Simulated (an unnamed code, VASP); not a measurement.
**MoS2: VASP beside the unnamed code**

```
CELL_PARAMETERS angstrom
-3.18558 0.00000 0.00000
-1.59279 -2.75880 0.00000
-1.99115 -1.14959 14.51046
ATOMIC_POSITIONS crystal
Mo 0.22916 0.22916 0.25000
Mo 0.35414 0.35414 0.75000
S 0.06568 0.06568 0.64232
S 0.60736 0.60736 0.14232
S 0.97594 0.97594 0.85768
S 0.51762 0.51762 0.35768
```

Alike in both runs: task single point; functional PBE; k mesh 10 × 10 × 2; occupations gaussian, width 0.05 eV; no spin polarisation.

```csv
,VASP,unnamed code
version,VASP 6.6.1,unnamed code
potentials or method,"VASP PAW PBE potentials, release 64 (Mo_sv, S)","scalar-relativistic, plane waves, PAW"
plane-wave cutoff (eV),500,420
valence electrons in the cell,52,52
```

VASP gave:

```
gap on the k mesh at the Fermi level (eV) : 1.55
least direct gap on the mesh (eV)         : 1.91
pressure (GPa)                            : -0.1
rms of the force components (eV/Å)        : 0.008
```

Problem. Estimate the unnamed code's values.

Solution. gap on the k mesh at the Fermi level (eV): 1.54; least direct gap on the mesh (eV): 1.91; pressure (GPa): 0.0; rms of the force components (eV/Å): 0.003.

Atom by atom the forces differ by 0.005 eV/Å (rms over components). With one functional, cell and mesh, what is left measures potentials, basis and numerics.

Time and hardware:

- unnamed code: 5 s of wall time on 2 threads of a virtual AMD Turin (Zen 5), started by `dft run input.yaml --threads 2 --pin off --max-ram 5120MiB --backend cpu --events-out ev --progress --plain --runs-dir out`.

Each time is that of a single run on a host shared with other jobs, which can slow it. A run may also have computed things that aren't shown. The unnamed code was a development build.
